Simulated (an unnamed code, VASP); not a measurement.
# One calculation of Si7Ge, two programs

```
CELL_PARAMETERS angstrom
0.00000 -2.75126 -2.75126
2.74993 5.50099 -2.74973
5.49943 -2.75010 2.75010
ATOMIC_POSITIONS crystal
Ge 0.74993 0.49985 0.25002
Si 0.50050 0.00100 0.50162
Si 0.25010 0.50020 0.75002
Si 0.99950 0.99900 0.99843
Si 0.81313 0.62626 0.93288
Si 0.55928 0.11856 0.18655
Si 0.31428 0.62857 0.44288
Si 0.06328 0.12656 0.68760
```

Alike in both runs: functional PBE; k mesh 8 × 8 × 4; occupations gaussian, width 0.02 eV; no spin polarisation.

The unnamed code relaxed the structure, and its values are those at the end. VASP's run is a single point on that final structure, the one shown.

|  | VASP | unnamed code |
| --- | --- | --- |
| version | VASP 6.6.1 | unnamed code |
| potentials or method | VASP PAW PBE potentials, release 64 (Ge_d, Si) | scalar-relativistic, plane waves, PAW |
| plane-wave cutoff (eV) | 500 | 420 |
| valence electrons in the cell | 42 | 42 |

|  | VASP | unnamed code | unnamed code less VASP |
| --- | --- | --- | --- |
| gap on the k mesh at the Fermi level (eV) | 0.62 | 0.62 | -0.002 |
| least direct gap on the mesh (eV) | 0.92 | 0.92 | -0.001 |
| pressure (GPa) | -0.1 | 0.0 | +0.08 |

Cost of the runs:

|  | unnamed code | VASP |
| --- | --- | --- |
| wall time | 46 s | not given |
| run on | 4 threads | 1 core |
| processor | AMD EPYC 7R43 (Zen 3) | virtual AMD Turin |
| launch command | `dft run input.yaml --threads 4 --pin off --max-ram 12288MiB --backend cpu --events-out ev --progress --plain --runs-dir out` | `mpirun -np 1 vasp_std > vasp.out` |

Each run was timed once on a host shared with other jobs, which can slow it. The unnamed code's time covers its whole relaxation, of 5 steps. The unnamed code was a development build.
